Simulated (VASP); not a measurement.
# CoSi (P2_13) in VASP: settings compared

CoSi is run at these levels: PBE, r2SCAN; tasks: single point.

All numbers are computed with VASP 6.6.1; they aren't measurements. Logs are shortened: lines on timing, memory, paths and dates and some standing lists are left out, and cuts for length are marked.

### Step 1. The cell of the first run

It takes space group P2_13 (No. 198, cubic). The conventional cell has a = 4.438 Å, b = 4.438 Å, c = 4.438 Å, α = 90.00°, β = 90.00°, γ = 90.00°. Within 3.0 Å of Co (site symmetry 3) lie 7 Si at 2.28 to 2.47 Å and 6 Co at 2.72 Å. Si (site symmetry 3) has 7 Co at 2.28 to 2.47 Å and 6 Si at 2.75 Å within 3.0 Å.

### Step 2. Single point, PBE

The input, INCAR:

```
SYSTEM = CoSi
ALGO     = Normal         ! electronic algorithm
EDIFF    = 1E-6           ! SCF threshold, eV
ENCUT    = 600            ! plane-wave cutoff, eV
GGA      = PE             ! functional
GGA_COMPAT= .False.      
ISIF     = 2              ! what is computed and relaxed
ISMEAR   = -1             ! smearing method
LASPH    = .True.         ! aspherical terms in the spheres
LCHARG   = .False.        ! write CHGCAR
LREAL    = .False.        ! projectors in reciprocal space
LWAVE    = .False.        ! write WAVECAR
NBANDS   = 36             ! bands
NELM     = 120            ! most SCF steps
PREC     = Accurate       ! precision mode
SIGMA    = 0.05           ! smearing width, eV
```

The input, KPOINTS:

```
k-points
0
Gamma
  7 7 7
  0 0 0
```

The input, POSCAR:

```
CoSi
1.0
    4.4380000000      0.0000000000      0.0000000000
    0.0000000000      4.4380000000      0.0000000000
    0.0000000000      0.0000000000      4.4380000000
Co Si
4 4
Direct
    0.1400000000      0.1400000000      0.1400000000
    0.3600000000      0.8600000000      0.6400000000
    0.6400000000      0.3600000000      0.8600000000
    0.8600000000      0.6400000000      0.3600000000
    0.8430000000      0.8430000000      0.8430000000
    0.6570000000      0.1570000000      0.3430000000
    0.3430000000      0.6570000000      0.1570000000
    0.1570000000      0.3430000000      0.6570000000
```

Potentials or basis: VASP PAW PBE potentials, release 64 (Co, Si).

Command:

```bash
> cat potpaw_PBE.64/Co/POTCAR potpaw_PBE.64/Si/POTCAR > POTCAR
> mpirun -np 1 vasp_std > vasp.out
```

OUTCAR:

```text
SYSTEM = CoSi
   EDIFF = 1E-6
   ENCUT = 600
   GGA = PE
   ISIF = 2
   ISMEAR = -1
   LASPH = .True.
   LREAL = .False.
   NELM = 120
   PREC = Accurate

 ion  position               nearest neighbor table
   1  0.140  0.140  0.140-   5 2.28   6 2.33   7 2.33   8 2.33   7 2.47   8 2.47   6 2.47   2 2.72
                             4 2.72   2 2.72   4 2.72   3 2.72   3 2.72
   2  0.360  0.860  0.640-   6 2.28   5 2.33   7 2.33   8 2.33   7 2.47   8 2.47   5 2.47   1 2.72
                             3 2.72   1 2.72   3 2.72   4 2.72   4 2.72
   3  0.640  0.360  0.860-   7 2.28   6 2.33   5 2.33   8 2.33   8 2.47   6 2.47   5 2.47   4 2.72
                             2 2.72   2 2.72   4 2.72   1 2.72   1 2.72
   4  0.860  0.640  0.360-   8 2.28   6 2.33   7 2.33   5 2.33   6 2.47   5 2.47   7 2.47   3 2.72
                             1 2.72   1 2.72   3 2.72   2 2.72   2 2.72
   5  0.843  0.843  0.843-   1 2.28   2 2.33   3 2.33   4 2.33   3 2.47   4 2.47   2 2.47   6 2.75
                             7 2.75   8 2.75   6 2.75   8 2.75   7 2.75
   6  0.657  0.157  0.343-   2 2.28   1 2.33   3 2.33   4 2.33   3 2.47   4 2.47   1 2.47   8 2.75
                             5 2.75   5 2.75   7 2.75   7 2.75   8 2.75
   7  0.343  0.657  0.157-   3 2.28   2 2.33   1 2.33   4 2.33   4 2.47   2 2.47   1 2.47   8 2.75
                             5 2.75   8 2.75   6 2.75   6 2.75   5 2.75
   8  0.157  0.343  0.657-   4 2.28   2 2.33   3 2.33   1 2.33   2 2.47   1 2.47   3 2.47   7 2.75
                             5 2.75   7 2.75   5 2.75   6 2.75   6 2.75

  LATTYP: Found a simple cubic cell.
 ALAT       =     4.4380000000

  Lattice vectors:

 A1 = (   4.4380000000,   0.0000000000,   0.0000000000)
 A2 = (   0.0000000000,   4.4380000000,   0.0000000000)
 A3 = (   0.0000000000,   0.0000000000,   4.4380000000)

Analysis of symmetry for initial positions (statically):
=====================================================================
 Subroutine PRICEL returns:
 Original cell was already a primitive cell.

 Routine SETGRP: Setting up the symmetry group for a
 simple cubic supercell.

 Subroutine GETGRP returns: Found 12 space group operations
 (whereof  3 operations were pure point group operations)
 out of a pool of 48 trial point group operations.

The static configuration has the point symmetry C_3 .
 The point group associated with its full space group is T   .

Analysis of symmetry for dynamics (positions and initial velocities):
=====================================================================
 Subroutine PRICEL returns:
 Original cell was already a primitive cell.

 Routine SETGRP: Setting up the symmetry group for a
 simple cubic supercell.

[... 124 lines left out ...]
   POTIM  = 0.5000    time-step for ionic-motion
   TEBEG  =    0.0;   TEEND  =   0.0 temperature during run
   PSTRESS=    0.0 pullay stress
   NELECT =      52.0000    total number of electrons
   NUPDOWN=      -1.0000    fix difference up-down
   EMIN   =  10.00;   EMAX   =-10.00  energy-range for DOS
   EFERMI =   0.00;   METHOD = LEGACY
   ISMEAR =    -1;   SIGMA  =   0.05  broadening in eV -4-tet -1-fermi 0-gaus
   EFERMI_NEDOS =   21; number of points for ismear=-14 and -15
   IALGO  =     38    algorithm
   IMIX   =      4    mixing-type and parameters
     AMIX     =   0.40;   BMIX     =  1.00
     AMIX_MAG =   1.60;   BMIX_MAG =  1.00
  volume/ion in A,a.u.               =      10.93        73.73
  Fermi-wavevector in a.u.,A,eV,Ry     =   1.376856  2.601881 25.793021  1.895734
  Thomas-Fermi vector in A             =   2.502063
   LORBIT       =      0    0 simple, 1 ext, 2 COOP (PROOUT), +10 PAW based schemes
   GGA     = PE    functional components
   LHFCALC =     F    Hartree Fock is set to
   AEXX    =    0.0000 exact exchange contribution
   IVDW    =     0    specifies the selected vdW correction
   LEPSILON=     F    determine dielectric tensor
   LRPA    =     F    only Hartree local field effects (RPA)
 non-spin polarized calculation
  energy-cutoff  :      600.00
  volume of cell :       87.41
 maximum number of plane-waves:      2947
   NGX = 17   NGY = 17   NGZ = 17

 number of electron      51.9999992 magnetization

 Free energy of the ion-electron system (eV)
  ---------------------------------------------------
  ext. energy  EPLUGINS =         0.00000000
  ---------------------------------------------------
  free energy    TOTEN  =       -54.73180767 eV

  energy without entropy =      -54.71675642  energy(sigma->0) =      -54.72428205

 E-fermi :  12.0813     XC(G=0): -12.8396

 val. band max:       12.0390128980   @ k =   0.0000   0.0000   0.0000
 cond. band min:      12.0924514162   @ k =   0.4286   0.4286   0.4286
 fundamental gap:      0.0534385182
 Fermi energy:        12.0813302865

 k-point     1 :       0.0000    0.0000    0.0000
  band No.  band energies     occupation
      1      -1.5954      2.00000
      2       3.8864      2.00000
      3       3.8864      2.00000
      4       3.8864      2.00000
      5       6.5957      2.00000
      6       6.5957      2.00000
[... 925 lines left out ...]
     35      18.1205      0.00000
     36      18.4473      0.00000

------------------------ aborting loop because EDIFF is reached ----------------------------------------

  FORCE on cell =-STRESS in cart. coord.  units (eV):
  Direction    XX          YY          ZZ          XY          YZ          ZX
  --------------------------------------------------------------------------------------
  -------------------------------------------------------------------------------------
  Total       -0.2117280     -0.2117280     -0.2117280      0.0000000      0.0000000     -0.0000000
  in kB       -3.8808514     -3.8808514     -3.8808514      0.0000000      0.0000000     -0.0000000
  external PRESSURE =      -3.8808514 kB  Pullay stress =       0.0000000 kB

 VOLUME and BASIS-vectors are now :
 -----------------------------------------------------------------------------
  energy-cutoff  :      600.00
  volume of cell :       87.41
      direct lattice vectors                 reciprocal lattice vectors
     4.438000000  0.000000000  0.000000000     0.225326724  0.000000000  0.000000000
     0.000000000  4.438000000  0.000000000     0.000000000  0.225326724  0.000000000
     0.000000000  0.000000000  4.438000000     0.000000000  0.000000000  0.225326724

 POSITION                                       TOTAL-FORCE (eV/Angst)
 -----------------------------------------------------------------------------------
      0.62132      0.62132      0.62132         0.156246      0.156246      0.156246
      1.59768      3.81668      2.84032        -0.156246     -0.156246      0.156246
      2.84032      1.59768      3.81668         0.156246     -0.156246     -0.156246
      3.81668      2.84032      1.59768        -0.156246      0.156246     -0.156246
      3.74123      3.74123      3.74123        -0.021585     -0.021585     -0.021585
      2.91577      0.69677      1.52223         0.021585      0.021585     -0.021585
      1.52223      2.91577      0.69677        -0.021585      0.021585      0.021585
      0.69677      1.52223      2.91577         0.021585     -0.021585      0.021585
 -----------------------------------------------------------------------------------
    total drift:                               -0.000000      0.000000      0.000000

  FREE ENERGIE OF THE ION-ELECTRON SYSTEM (eV)
  ---------------------------------------------------
  free  energy   TOTEN  =       -54.7318076747 eV

  energy  without entropy=      -54.7167564245  energy(sigma->0) =      -54.72428205
```

It took 2.8 min on 1 thread of Oxide Virtual Turin-like, shared host; peak memory 0.21 GiB.

What came out:

```yaml
Free_energy: -54.7318 eV
Pressure: -0.4 GPa
Largest_force: 0.271 eV/Å
Band_gap_on_the_k_mesh: zero (bands 26 and 27 overlap by 0.01 eV)
```

Forces in eV/Å, atoms in the order of the input:
```
Co   0.156  0.156  0.156
Co  -0.156 -0.156  0.156
Co   0.156 -0.156 -0.156
Co  -0.156  0.156 -0.156
Si  -0.022 -0.022 -0.022
Si   0.022  0.022 -0.022
Si  -0.022  0.022  0.022
Si   0.022 -0.022  0.022
```

Levels at points of the mesh, in eV from the Fermi level:
| k point | band 23 | band 24 | band 25 | band 26 | band 27 | band 28 | band 29 | band 30 |
| --- | --- | --- | --- | --- | --- | --- | --- | --- |
| (0.00, 0.00, 0.00) | -0.80 | -0.80 | -0.04 | -0.04 | -0.04 | 2.43 | 2.43 | 2.43 |

Spin polarisation is off, so any magnetic state and its effect on volume and gap are missing.

### Step 3. Single point, r2SCAN

POSCAR is that of step 2.

The input, INCAR.step1:

```
SYSTEM = CoSi
ALGO     = Normal         ! electronic algorithm
EDIFF    = 1E-5           ! SCF threshold, eV
ENCUT    = 660            ! plane-wave cutoff, eV
GGA      = PE             ! functional
GGA_COMPAT= .False.      
ISMEAR   = -1             ! smearing method
LASPH    = .True.         ! aspherical terms in the spheres
LCHARG   = .False.        ! write CHGCAR
LREAL    = .False.        ! projectors in reciprocal space
LWAVE    = .True.         ! write WAVECAR
NBANDS   = 36             ! bands
NELM     = 120            ! most SCF steps
PREC     = Accurate       ! precision mode
SIGMA    = 0.05           ! smearing width, eV
```

The input, INCAR.step2:

```
SYSTEM = CoSi
ALGO     = Normal         ! electronic algorithm
EDIFF    = 1E-6           ! SCF threshold, eV
ENCUT    = 660            ! plane-wave cutoff, eV
GGA_COMPAT= .False.      
ISIF     = 2              ! what is computed and relaxed
ISMEAR   = -1             ! smearing method
ISTART   = 1            
LASPH    = .True.         ! aspherical terms in the spheres
LCHARG   = .False.        ! write CHGCAR
LMIXTAU  = .True.       
LREAL    = .False.        ! projectors in reciprocal space
LWAVE    = .False.        ! write WAVECAR
METAGGA  = R2SCAN         ! meta-GGA
NBANDS   = 36             ! bands
NELM     = 120            ! most SCF steps
PREC     = Accurate       ! precision mode
SIGMA    = 0.05           ! smearing width, eV
```

KPOINTS is that of step 2.

Potentials or basis: VASP PAW PBE potentials, release 64 (Co, Si).

Command:

```bash
> cat potpaw_PBE.64/Co/POTCAR potpaw_PBE.64/Si/POTCAR > POTCAR
> cp INCAR.step1 INCAR
> mpirun -np 1 vasp_std > vasp.out
> cp INCAR.step2 INCAR
> mpirun -np 1 vasp_std > vasp.out
```

Run time: 9.9 min. Hardware: 1 thread of Oxide Virtual Turin-like, shared host; peak memory 0.26 GiB.

Results (log left out):

```yaml
Free_energy: -91.8717 eV
Pressure: -7.6 GPa
Largest_force: 0.240 eV/Å
Band_gap_on_the_k_mesh: zero (filled and empty bands touch)
```

Forces on the atoms (eV/Å):
```
Co   0.139  0.139  0.139
Co  -0.139 -0.139  0.139
Co   0.139 -0.139 -0.139
Co  -0.139  0.139 -0.139
Si  -0.024 -0.024 -0.024
Si   0.024  0.024 -0.024
Si  -0.024  0.024  0.024
Si   0.024 -0.024  0.024
```

Levels at points of the mesh, in eV from the Fermi level:
```tsv
k point	band 23	band 24	band 25	band 26	band 27	band 28	band 29	band 30
(0.00, 0.00, 0.00)	-0.87	-0.87	-0.05	-0.05	-0.05	2.62	2.62	2.62
```

Caveat: the cell stands under tension; the PAW data sets were made with another functional, which shifts forces and pressure a little. Spin polarisation is off, so any magnetic state and its effect on volume and gap are missing.

### Step 4. Single point, PBE, collinear spin, ferromagnetic start

The input, INCAR:

```
SYSTEM = CoSi
PREC     = Accurate       ! precision mode
ENCUT    = 600            ! plane-wave cutoff, eV
EDIFF    = 1E-6           ! SCF threshold, eV
ISMEAR   = -1             ! smearing method
SIGMA    = 0.05           ! smearing width, eV
LREAL    = .False.        ! projectors in reciprocal space
LASPH    = .True.         ! aspherical terms in the spheres
NELM     = 200            ! most SCF steps
ALGO     = Normal         ! electronic algorithm
ISIF     = 2              ! what is computed and relaxed
LWAVE    = .False.        ! write WAVECAR
LCHARG   = .False.        ! write CHGCAR
ISPIN    = 2              ! spin polarisation
MAGMOM   = 3 3 3 3 0 0 0 0 ! initial moments
LORBIT   = 11             ! projections on sites
LMAXMIX  = 4              ! l up to which the mixer works
GGA      = PE             ! functional
NBANDS   = 40             ! bands
GGA_COMPAT= .False.
```

The input, KPOINTS:

```
regular mesh
0
Gamma
  7 7 7
  0 0 0
```

POSCAR is that of step 3.

Command:

```bash
> cat potpaw_PBE.64/Co/POTCAR potpaw_PBE.64/Si/POTCAR > POTCAR
> mpirun -np 1 vasp_std > vasp.out
```

Wall time 4.6 min (1 thread of Oxide Virtual Turin-like, shared host); peak memory 0.29 GiB.

Results (log left out):

```yaml
Free_energy: -54.7318 eV
Pressure: -0.4 GPa
Largest_force: 0.271 eV/Å
Band_gap_on_the_k_mesh: zero (filled and empty bands overlap)
Net_moment: 0.00 μB per cell
Valence_electrons_inside_the_program's_atomic_spheres: Co 8.61; Si 1.61
```

Forces on the atoms (eV/Å):
```
Co   0.156  0.156  0.156
Co  -0.156 -0.156  0.156
Co   0.156 -0.156 -0.156
Co  -0.156  0.156 -0.156
Si  -0.022 -0.022 -0.022
Si   0.022  0.022 -0.022
Si  -0.022  0.022  0.022
Si   0.022 -0.022  0.022
```

Levels at points of the mesh, in eV from the Fermi level:
Spin up:
```
           k point  band 22  band 23  band 24  band 25  band 26  band 27  band 28  band 29  band 30  band 31
(0.00, 0.00, 0.00)    -0.93    -0.80    -0.80    -0.04    -0.04    -0.04     2.43     2.43     2.43     2.90
```
Spin down:
```csv
k point,band 23,band 24,band 25,band 26,band 27,band 28,band 29,band 30
"(0.00, 0.00, 0.00)",-0.80,-0.80,-0.04,-0.04,-0.04,2.43,2.43,2.43
```

Caveat: the moments typed at the start vanished in this run.

### Step 5. Single point, r2SCAN, collinear spin, ferromagnetic start

POSCAR is that of step 4.

The input, INCAR.step1:

```
PREC = Accurate ; ENCUT = 660
ISMEAR = -1 ; SIGMA = 0.05
LREAL = F ; LASPH = T
NELM = 200 ; ISPIN = 2
MAGMOM = 3 3 3 3 0 0 0 0 ; LMAXMIX = 4
NBANDS = 40 ; GGA = PE
ALGO = Normal ; EDIFF = 1E-5
LWAVE = T ; LCHARG = F
GGA_COMPAT = F
```

The input, INCAR.step2:

```
PREC = Accurate ; ENCUT = 660
EDIFF = 1E-6 ; ISMEAR = -1
SIGMA = 0.05 ; LREAL = F
LASPH = T ; NELM = 200
ALGO = Normal ; ISIF = 2
LWAVE = F ; LCHARG = F
ISPIN = 2 ; MAGMOM = 3 3 3 3 0 0 0 0
LORBIT = 11 ; LMAXMIX = 4
METAGGA = R2SCAN ; LMIXTAU = T
NBANDS = 40 ; ISTART = 1
GGA_COMPAT = F
```

The input, KPOINTS:

```
regular mesh
0
Gamma
  7 7 7
```

Command:

```bash
> cat potpaw_PBE.64/Co/POTCAR potpaw_PBE.64/Si/POTCAR > POTCAR
> cp INCAR.step1 INCAR
> mpirun -np 1 vasp_std > vasp.out
> cp INCAR.step2 INCAR
> mpirun -np 1 vasp_std > vasp.out
```

Wall time 18 min (1 thread of Oxide Virtual Turin-like, shared host); peak memory 0.38 GiB.

It converged, with:

| Property | Result |
| --- | --- |
| Free energy | -91.8717 eV |
| Pressure | -7.6 GPa |
| Largest force | 0.240 eV/Å |
| Band gap on the k mesh | zero (filled and empty bands touch) |
| Net moment | 0.00 μB per cell |
| Valence electrons inside the program's atomic spheres | Co 8.67; Si 1.60 |

Forces on the atoms (eV/Å):
```
Co   0.139  0.139  0.139
Co  -0.139 -0.139  0.139
Co   0.139 -0.139 -0.139
Co  -0.139  0.139 -0.139
Si  -0.024 -0.024 -0.024
Si   0.024  0.024 -0.024
Si  -0.024  0.024  0.024
Si   0.024 -0.024  0.024
```

Levels at points of the mesh, in eV from the Fermi level:
Spin up:
| k point | band 24 | band 25 | band 26 | band 27 | band 28 | band 29 |
| --- | --- | --- | --- | --- | --- | --- |
| (0.00, 0.00, 0.00) | -0.87 | -0.05 | -0.05 | -0.05 | 2.62 | 2.62 |
Spin down:
```
           k point  band 23  band 24  band 25  band 26  band 27  band 28  band 29  band 30
(0.00, 0.00, 0.00)    -0.87    -0.87    -0.05    -0.05    -0.05     2.62     2.62     2.62
```

Caveat: the cell stands under tension; the moments typed at the start vanished in this run; the PAW data sets were made with another functional, which shifts forces and pressure a little.

The gap in the log of VASP goes by the Fermi energy; the results here count the filled bands.